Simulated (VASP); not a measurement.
# Pa2Te (Fm-3m) in VASP: a series of runs

Pa2Te is run at these levels: LDA; tasks: single point.

Everything below comes from runs of VASP 6.6.1. Logs are shortened: lines on timing, memory, paths and dates and some standing lists are left out, and cuts for length are marked.

### Step 1. The cell of the first run

It takes space group Fm-3m (No. 225, cubic). Conventional cell: a = 6.982 Å, b = 6.982 Å, c = 6.982 Å, α = 90.00°, β = 90.00°, γ = 90.00°. Pa (site symmetry -43m) has 4 Te at 3.02 Å and 6 Pa at 3.49 Å within 4.0 Å. Within 4.0 Å of Te (site symmetry m-3m) lie 8 Pa at 3.02 Å.

### Step 2. Single point, LDA, collinear spin

INCAR

```
ALGO = Fast ; EDIFF = 1E-7
ENCUT = 520 ; GGA = CA
ISIF = 2 ; ISMEAR = 0
ISPIN = 2 ; LASPH = T
LCHARG = F ; LMAXMIX = 6
LORBIT = 11 ; LREAL = F
LWAVE = F ; MAGMOM = 2 2 0
NBANDS = 27 ; NELM = 150
PREC = Accurate ; SIGMA = 0.05
```

KPOINTS

```
k-points
0
Gamma
  8 8 8
```

POSCAR

```
Pa2Te
1.0
    0.0000000000      3.4911481760      3.4911481760
    3.4911481760      0.0000000000      3.4911481760
    3.4911481760      3.4911481760      0.0000000000
Pa Te
2 1
Direct
    0.2500000000      0.2500000000      0.2500000000
    0.7500000000      0.7500000000      0.7500000000
    0.0000000000      0.0000000000      0.0000000000
```

Potentials or basis: VASP PAW LDA potentials, release 64 (Pa, Te).

Launch:

```console
cat potpaw_LDA.64/Pa/POTCAR potpaw_LDA.64/Te/POTCAR > POTCAR
mpirun -np 1 vasp_std > vasp.out
```

OUTCAR:

```text
EDIFF = 1E-7
   ENCUT = 520
   GGA = CA
   ISIF = 2
   ISMEAR = 0
   ISPIN = 2
   LASPH = T
   LORBIT = 11
   LREAL = F
   NELM = 150
   PREC = Accurate

 ion  position               nearest neighbor table
   1  0.250  0.250  0.250-   3 3.02   3 3.02   3 3.02   3 3.02   2 3.49   2 3.49   2 3.49   2 3.49
                             2 3.49   2 3.49
   2  0.750  0.750  0.750-   3 3.02   3 3.02   3 3.02   3 3.02   1 3.49   1 3.49   1 3.49   1 3.49
                             1 3.49   1 3.49
   3  0.000  0.000  0.000-   1 3.02   2 3.02   2 3.02   2 3.02   2 3.02   1 3.02   1 3.02   1 3.02

  LATTYP: Found a face centered cubic cell.
 ALAT       =     6.9822963520

  Lattice vectors:

 A1 = (   0.0000000000,   3.4911481760,   3.4911481760)
 A2 = (   3.4911481760,   0.0000000000,   3.4911481760)
 A3 = (   3.4911481760,   3.4911481760,   0.0000000000)

Analysis of symmetry for initial positions (statically):
=====================================================================
 Subroutine PRICEL returns:
 Original cell was already a primitive cell.

 Routine SETGRP: Setting up the symmetry group for a
 face centered cubic supercell.

 Subroutine GETGRP returns: Found 48 space group operations
 (whereof 48 operations were pure point group operations)
 out of a pool of 48 trial point group operations.

The static configuration has the point symmetry O_h .

Analysis of symmetry for dynamics (positions and initial velocities):
=====================================================================
 Subroutine PRICEL returns:
 Original cell was already a primitive cell.

 Routine SETGRP: Setting up the symmetry group for a
 face centered cubic supercell.

 Subroutine GETGRP returns: Found 48 space group operations
 (whereof 48 operations were pure point group operations)
 out of a pool of 48 trial point group operations.

The dynamic configuration has the point symmetry O_h .

Analysis of structural, dynamic, and magnetic symmetry:
=====================================================================
 Subroutine PRICEL returns:
 Original cell was already a primitive cell.

 Routine SETGRP: Setting up the symmetry group for a
 face centered cubic supercell.

 Subroutine GETGRP returns: Found 48 space group operations
 (whereof 48 operations were pure point group operations)
 out of a pool of 48 trial point group operations.

The overall configuration has the point symmetry O_h .

 Subroutine INISYM returns: Found 48 space group operations
 (whereof 48 operations are pure point group operations),
 and found     1 'primitive' translations

----------------------------------------------------------------------------------------

                                     Primitive cell

  volume of cell :      85.1010

  direct lattice vectors                    reciprocal lattice vectors
     0.000000000  3.491148176  3.491148176    -0.143219358  0.143219358  0.143219358
     3.491148176  0.000000000  3.491148176     0.143219358 -0.143219358  0.143219358
     3.491148176  3.491148176  0.000000000     0.143219358  0.143219358 -0.143219358

  length of vectors
     4.937229099  4.937229099  4.937229099     0.248063204  0.248063204  0.248063204

  position of ions in fractional coordinates (direct lattice)
     0.250000000  0.250000000  0.250000000
     0.750000000  0.750000000  0.750000000
     0.000000000  0.000000000  0.000000000

  ion indices of the primitive-cell ions
   primitive index   ion index
                 1           1
                 2           2
                 3           3

----------------------------------------------------------------------------------------

 KPOINTS: k-points

Automatic generation of k-mesh.
 Grid dimensions read from file:
 generate k-points for:    8    8    8

 Generating k-lattice:

  Cartesian coordinates                     Fractional coordinates (reciprocal lattice)
    -0.017902420  0.017902420  0.017902420     0.125000000  0.000000000  0.000000000
     0.017902420 -0.017902420  0.017902420     0.000000000  0.125000000  0.000000000
     0.017902420  0.017902420 -0.017902420     0.000000000  0.000000000  0.125000000

  Length of vectors
     0.031007901  0.031007901  0.031007901

  Shift w.r.t. Gamma in fractional coordinates (k-lattice)
     0.000000000  0.000000000  0.000000000

 Subroutine IBZKPT returns following result:
 ===========================================

 Found     29 irreducible k-points:

 Following reciprocal coordinates:
            Coordinates               Weight
  0.000000  0.000000  0.000000      1.000000
  0.125000  0.000000  0.000000      8.000000
  0.250000  0.000000  0.000000      8.000000
  0.375000  0.000000  0.000000      8.000000
  0.500000  0.000000  0.000000      4.000000
  0.125000  0.125000  0.000000      6.000000
[... 16 lines left out ...]
  0.500000  0.250000  0.125000     48.000000
 -0.375000  0.250000  0.125000     24.000000
 [... further k-points ...]
   k-points           NKPTS =     29   k-points in BZ     NKDIM =     29   number of bands    NBANDS=     27
   number of dos      NEDOS =    301   number of ions     NIONS =      3
   total plane-waves  NPLWV =  64000
   dimension x,y,z NGX =    40 NGY =   40 NGZ =   40
   dimension x,y,z NGXF=    80 NGYF=   80 NGZF=   80
   ions per type =               2   1
   NGX,Y,Z   is equivalent  to a cutoff of  13.47, 13.47, 13.47 a.u.
   NGXF,Y,Z  is equivalent  to a cutoff of  26.94, 26.94, 26.94 a.u.
 SYSTEM =  unknown system
   PREC   = accura    normal or accurate (medium, high low for compatibility)
   ISTART =      0    job   : 0-new  1-cont  2-samecut
   ICHARG =      2    charge: 1-file 2-atom 10-const
   ISPIN  =      2    spin polarized calculation?
   LNONCOLLINEAR =      F non collinear calculations
   LSORBIT =      F    spin-orbit coupling
   LASPH  =      T    aspherical Exc in radial PAW
   ENCUT  =  520.0 eV  38.22 Ry    6.18 a.u.   9.18  9.18  9.18*2*pi/ulx,y,z
   NELM   =    150;   NELMIN=  2; NELMDL= -5     # of ELM steps
   EDIFF  = 0.1E-06   stopping-criterion for ELM
   LREAL  =      F    real-space projection
   EDIFFG = 0.1E-05   stopping-criterion for IOM
   NSW    =      0    number of steps for IOM
   IBRION =     -1    ionic relax: 0-MD 1-quasi-New 2-CG
   NFREE  =      0    steps in history (QN), initial steepest desc. (CG)
   ISIF   =      2    stress and relaxation
   ISYM   =      2    0-nonsym 1-usesym 2-fastsym
   POTIM  = 0.5000    time-step for ionic-motion
   TEBEG  =    0.0;   TEEND  =   0.0 temperature during run
   PSTRESS=    0.0 pullay stress
   NELECT =      32.0000    total number of electrons
   NUPDOWN=      -1.0000    fix difference up-down
   EMIN   =  10.00;   EMAX   =-10.00  energy-range for DOS
   EFERMI =   0.00;   METHOD = LEGACY
   ISMEAR =     0;   SIGMA  =   0.05  broadening in eV -4-tet -1-fermi 0-gaus
   EFERMI_NEDOS =   21; number of points for ismear=-14 and -15
   IALGO  =     68    algorithm
   IMIX   =      4    mixing-type and parameters
     AMIX     =   0.40;   BMIX     =  1.00
     AMIX_MAG =   1.60;   BMIX_MAG =  1.00
  volume/ion in A,a.u.               =      28.37       191.43
  Fermi-wavevector in a.u.,A,eV,Ry     =   1.181626  2.232949 18.996984  1.396239
  Thomas-Fermi vector in A             =   2.317895
   LORBIT       =     11    0 simple, 1 ext, 2 COOP (PROOUT), +10 PAW based schemes
   GGA     = CA    functional components
   LHFCALC =     F    Hartree Fock is set to
   AEXX    =    0.0000 exact exchange contribution
   IVDW    =     0    specifies the selected vdW correction
   LEPSILON=     F    determine dielectric tensor
   LRPA    =     F    only Hartree local field effects (RPA)
 spin polarized calculation
 RMM-DIIS sequential band-by-band and
 Gauss-broadening in eV      SIGMA  =   0.05
  energy-cutoff  :      520.00
  volume of cell :       85.10
 maximum number of plane-waves:      2305
 NGX is ok and might be reduce to    40
   NGX = 19   NGY = 19   NGZ = 19

 number of electron      32.0000001 magnetization      -0.0019385

 number of electron      32.0000001 magnetization       0.0002076

 Free energy of the ion-electron system (eV)
  ---------------------------------------------------
  ext. energy  EPLUGINS =         0.00000000
  ---------------------------------------------------
  free energy    TOTEN  =       -23.78137615 eV

  energy without entropy =      -23.77153159  energy(sigma->0) =      -23.77645387

 E-fermi :  10.3283     XC(G=0): -11.0621

 val. band max:       10.2995868007   @ k =   0.3750   0.0000   0.0000
 cond. band min:      10.3413976828   @ k =   0.5000   0.2500   0.1250
 fundamental gap:      0.0418108820
 Fermi energy:        10.3282893695

 spin component 1

 k-point     1 :       0.0000    0.0000    0.0000
  band No.  band energies     occupation
      1     -31.7829      1.00000
      2     -31.5494      1.00000
      3      -8.7564      1.00000
      4      -8.7564      1.00000
      5      -8.7564      1.00000
      6      -7.8232      1.00000
[... 19 lines left out ...]
     26      11.4914      0.00000
     27      11.4914      0.00000

 k-point     2 :       0.1250    0.0000    0.0000
  band No.  band energies     occupation
      1     -31.7738      1.00000
      2     -31.5579      1.00000
      3      -8.7507      1.00000
      4      -8.7296      1.00000
      5      -8.7296      1.00000
      6      -7.9266      1.00000
[... 19 lines left out ...]
     26      11.4658      0.00000
     27      11.5170      0.00000

 k-point     3 :       0.2500    0.0000    0.0000
  band No.  band energies     occupation
      1     -31.7478      1.00000
      2     -31.5825      1.00000
      3      -8.7380      1.00000
      4      -8.6502      1.00000
      5      -8.6502      1.00000
      6      -8.1514      1.00000
[... 594 lines left out ...]
      1     -31.6998      1.00000
      2     -31.6277      1.00000
      3      -9.1040      1.00000
      4      -8.8531      1.00000
      5      -8.5845      1.00000
      6      -8.1889      1.00000
[... 19 lines left out ...]
     26      11.3559      0.00000
     27      11.7086      0.00000

 k-point    24 :      -0.3750    0.2500    0.1250
  band No.  band energies     occupation
      1     -31.6636      1.00000
      2     -31.6633      1.00000
      3      -9.1577      1.00000
      4      -8.9049      1.00000
      5      -8.4032      1.00000
      6      -8.3951      1.00000
[... 19 lines left out ...]
     26      11.3365      0.00000
     27      11.7303      0.00000

 [... further k-points ...]

 spin component 2

 k-point     1 :       0.0000    0.0000    0.0000
  band No.  band energies     occupation
      1     -31.7829      1.00000
      2     -31.5493      1.00000
      3      -8.7563      1.00000
      4      -8.7563      1.00000
      5      -8.7563      1.00000
      6      -7.8232      1.00000
[... 19 lines left out ...]
     26      11.4914      0.00000
     27      11.4915      0.00000

 k-point     2 :       0.1250    0.0000    0.0000
  band No.  band energies     occupation
      1     -31.7737      1.00000
      2     -31.5579      1.00000
      3      -8.7506      1.00000
      4      -8.7295      1.00000
      5      -8.7295      1.00000
      6      -7.9265      1.00000
[... 19 lines left out ...]
     26      11.4835      0.00000
     27      11.5171      0.00000

 k-point     3 :       0.2500    0.0000    0.0000
  band No.  band energies     occupation
      1     -31.7478      1.00000
      2     -31.5824      1.00000
      3      -8.7380      1.00000
      4      -8.6501      1.00000
      5      -8.6501      1.00000
      6      -8.1514      1.00000
[... 594 lines left out ...]
      1     -31.6998      1.00000
      2     -31.6276      1.00000
      3      -9.1039      1.00000
      4      -8.8530      1.00000
      5      -8.5845      1.00000
      6      -8.1889      1.00000
[... 19 lines left out ...]
     26      11.3561      0.00000
     27      11.7051      0.00000

 k-point    24 :      -0.3750    0.2500    0.1250
  band No.  band energies     occupation
      1     -31.6636      1.00000
      2     -31.6633      1.00000
      3      -9.1577      1.00000
      4      -8.9048      1.00000
      5      -8.4031      1.00000
      6      -8.3950      1.00000
[... 19 lines left out ...]
     26      11.3361      0.00000
     27      11.7356      0.00000

 [... further k-points ...]
[... 5 lines left out ...]
  --------------------------------------------------------------------------------------
  -------------------------------------------------------------------------------------
  Total       -0.0803245     -0.0803245     -0.0803245      0.0000000      0.0000000      0.0000000
  in kB       -1.5122513     -1.5122513     -1.5122513      0.0000000      0.0000000      0.0000000
  external PRESSURE =      -1.5122513 kB  Pullay stress =       0.0000000 kB

 VOLUME and BASIS-vectors are now :
 -----------------------------------------------------------------------------
  energy-cutoff  :      520.00
  volume of cell :       85.10
      direct lattice vectors                 reciprocal lattice vectors
     0.000000000  3.491148176  3.491148176    -0.143219358  0.143219358  0.143219358
     3.491148176  0.000000000  3.491148176     0.143219358 -0.143219358  0.143219358
     3.491148176  3.491148176  0.000000000     0.143219358  0.143219358 -0.143219358

 POSITION                                       TOTAL-FORCE (eV/Angst)
 -----------------------------------------------------------------------------------
      1.74557      1.74557      1.74557        -0.000000      0.000000     -0.000000
      5.23672      5.23672      5.23672         0.000000     -0.000000      0.000000
      0.00000      0.00000      0.00000         0.000000     -0.000000      0.000000
 -----------------------------------------------------------------------------------
    total drift:                                0.000000     -0.000000      0.000000

  FREE ENERGIE OF THE ION-ELECTRON SYSTEM (eV)
  ---------------------------------------------------
  free  energy   TOTEN  =       -23.7813761536 eV

  energy  without entropy=      -23.7715315894  energy(sigma->0) =      -23.77645387

 total charge

# of ion       s       p       d       f       tot
--------------------------------------------------
    1        2.173   5.814   1.463   1.316  10.767
    2        2.173   5.814   1.463   1.316  10.767
    3        1.346   2.114   0.159   0.000   3.620
--------------------------------------------------
tot          5.692  13.743   3.086   2.632  25.153

 magnetization (x)

# of ion       s       p       d       f       tot
--------------------------------------------------
    1        0.000   0.000   0.000   0.000   0.000
    2        0.000   0.000   0.000   0.000   0.000
    3       -0.000  -0.000   0.000   0.000  -0.000
--------------------------------------------------
tot          0.000  -0.000   0.000   0.000   0.000
```

Wall time 4.8 min (1 thread of AMD EPYC 9R45 (Zen 5), shared host); peak memory 0.27 GiB.

Results:

```yaml
Free_energy: -23.7814 eV
Pressure: -0.2 GPa
Band_gap_on_the_k_mesh: zero (filled and empty bands overlap)
Net_moment: 0.00 μB per cell
Valence_electrons_inside_the_program's_atomic_spheres: Pa 10.77; Te 3.62
```

Caveat: spin-orbit coupling is left out, which moves the levels of the heavy elements.

### Step 3. Single point, LDA, collinear spin

This run uses another cell than the first one, of 28.25 Å³/atom.

INCAR

```
ALGO = Normal
EDIFF = 1E-6
ENCUT = 520
GGA = CA
ISIF = 2
ISMEAR = 0
ISPIN = 2
LASPH = T
LCHARG = F
LMAXMIX = 6
LORBIT = 11
LREAL = F
LWAVE = F
MAGMOM = 0.05 0.05 0
NBANDS = 27
NELM = 150
PREC = Accurate
SIGMA = 0.05
```

KPOINTS is that of step 2.

POSCAR

```
Pa2Te
1.0
    0.0000000000      3.4864870915      3.4864870915
    3.4864870915      0.0000000000      3.4864870915
    3.4864870915      3.4864870915      0.0000000000
Pa Te
2 1
Direct
    0.2500000000      0.2500000000      0.2500000000
    0.7500000000      0.7500000000      0.7500000000
    0.0000000000      0.0000000000      0.0000000000
```

Potentials or basis: VASP PAW LDA potentials, release 64 (Pa, Te).

Launch:

```console
cat potpaw_LDA.64/Pa/POTCAR potpaw_LDA.64/Te/POTCAR > POTCAR
mpirun -np 1 vasp_std > vasp.out
```

Run time: 2.1 min. Hardware: 1 thread of AMD EPYC 9R45 (Zen 5), shared host; peak memory 0.25 GiB.

The run converged. Its results:

```
Free energy                                           : -23.7812 eV
Pressure                                              : 0.2 GPa
Band gap on the k mesh                                : zero (filled and empty bands overlap)
Net moment                                            : 0.00 μB per cell
Valence electrons inside the program's atomic spheres : Pa 10.78; Te 3.62
```

Levels at points of the mesh, in eV from the Fermi level:
Spin up:
| k point | band 12 | band 13 | band 14 | band 15 | band 16 | band 17 | band 18 | band 19 | band 20 | band 21 |
| --- | --- | --- | --- | --- | --- | --- | --- | --- | --- | --- |
| (0.00, 0.00, 0.00) | -5.38 | -1.99 | -1.99 | -1.67 | 0.43 | 0.43 | 0.43 | 0.62 | 0.62 | 0.62 |
| (0.50, 0.00, 0.00) | -4.41 | -0.72 | -0.67 | -0.67 | -0.39 | 0.04 | 0.04 | 0.17 | 0.17 | 0.58 |
| (0.50, 0.50, 0.00) | -3.48 | -1.50 | -1.28 | -1.03 | -0.35 | 0.31 | 0.34 | 0.39 | 0.39 | 0.53 |
Spin down:
| k point | band 13 | band 14 | band 15 | band 16 | band 17 | band 18 | band 19 | band 20 |
| --- | --- | --- | --- | --- | --- | --- | --- | --- |
| (0.00, 0.00, 0.00) | -1.99 | -1.99 | -1.67 | 0.43 | 0.43 | 0.43 | 0.62 | 0.62 |
| (0.50, 0.00, 0.00) | -0.72 | -0.67 | -0.67 | -0.39 | 0.04 | 0.04 | 0.17 | 0.17 |
| (0.50, 0.50, 0.00) | -1.50 | -1.28 | -1.03 | -0.35 | 0.31 | 0.34 | 0.39 | 0.39 |

Caveat: spin-orbit coupling is left out, which moves the levels of the heavy elements.

The gap in the log of VASP goes by the Fermi energy; the results here count the filled bands.